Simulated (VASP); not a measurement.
Here is a VASP 6.6.1 calculation.

The input INCAR:

```
SYSTEM = Al2Cu3
ALGO = Fast
EDIFF = 1E-6
ENCUT = 520
GGA = PE
ISIF = 2
ISMEAR = 0
LASPH = .True.
LCHARG = .False.
LREAL = .False.
LWAVE = .False.
NBANDS = 28
NELM = 60
PREC = Accurate
SIGMA = 0.1
```

The input KPOINTS:

```
k-points
0
Gamma
  12 12 12
  0 0 0
```

POSCAR

```
Al2Cu3
1.0
    2.0839598131      1.2031747758      4.3319788954
   -2.0839598131      1.2031747758      4.3319788954
    0.0000000000     -2.4063495015      4.3319789093
Al Cu
2 3
Direct
    0.8969960000      0.8969960000      0.8969960000
    0.1030040000      0.1030040000      0.1030040000
    0.3014440000      0.3014440000      0.3014440000
    0.6985560000      0.6985560000      0.6985560000
    0.5000000000      0.5000000000      0.5000000000
```

Potentials or basis: VASP PAW PBE potentials, release 64 (Al, Cu).

Run with:

```bash
$ cat potpaw_PBE.64/Al/POTCAR potpaw_PBE.64/Cu/POTCAR > POTCAR
$ mpirun -np 1 vasp_std > vasp.out
```

Task: What does it give for the pressure?

Result: 0.2 GPa.

Task: Predict the band gap on the k mesh.

Result: Zero (an odd number of electrons rules out a gap without spin polarisation).

Task: Estimate the largest force.

Result: 0.004 eV/Å.

Forces in eV/Å, atoms in the order of the input:
```
Al   0.000  0.000  0.003
Al   0.000  0.000 -0.003
Cu   0.000  0.000  0.004
Cu   0.000  0.000 -0.004
Cu   0.000  0.000  0.000
```

Time and hardware: the PBE single point behind this (5 atoms in its input) took 14 min of wall time on one MPI rank of Intel Xeon Platinum 8488C (Sapphire Rapids). The host was shared with other jobs, which can slow a run.
